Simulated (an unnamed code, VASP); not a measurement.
# SnO in VASP and in the unnamed code

```
Sn O
1.0
     3.93973    0.00000    0.00000
     0.00000    3.37629    0.00000
     0.00000    0.00000   22.82681
Sn O
4 4
Direct
  0.12895 0.25000 0.31382
  0.62895 0.75000 0.19714
  0.75395 0.87500 0.59697
  0.25395 0.37500 0.48029
  0.43105 0.75000 0.28463
  0.93105 0.25000 0.22632
  0.05605 0.37500 0.56778
  0.55605 0.87500 0.50947
```

Alike in both runs: task single point; functional PBE; dispersion D3(BJ); k mesh 7 × 8 × 1; occupations gaussian, width 0.05 eV; no spin polarisation.

```csv
,VASP,unnamed code
version,VASP 6.6.1,unnamed code
potentials or method,"VASP PAW PBE potentials, release 64 (Sn_d, O), cutoff 520 eV","scalar-relativistic, plane waves, PAW"
valence electrons in the cell,80,80
```

VASP gave:

- gap on the k mesh at the Fermi level (eV): 1.86
- least direct gap on the mesh (eV): 1.89
- rms of the force components (eV/Å): 0.047

Q: What did the unnamed code give for the same quantities?

A: gap on the k mesh at the Fermi level (eV): 1.87; least direct gap on the mesh (eV): 1.90; rms of the force components (eV/Å): 0.049.

How long it took:

- unnamed code: 13 s of wall time on 2 threads of an Intel Xeon 6975P-C (Granite Rapids), started by `dft run input.yaml --threads 2 --pin off --max-ram 6144MiB --backend cpu --events-out ev --progress --plain --runs-dir out`.

Each time is that of a single run on a shared host, so it is rough. A run may also have computed things that aren't shown. The unnamed code was a development build. These times show the scale of the cost.
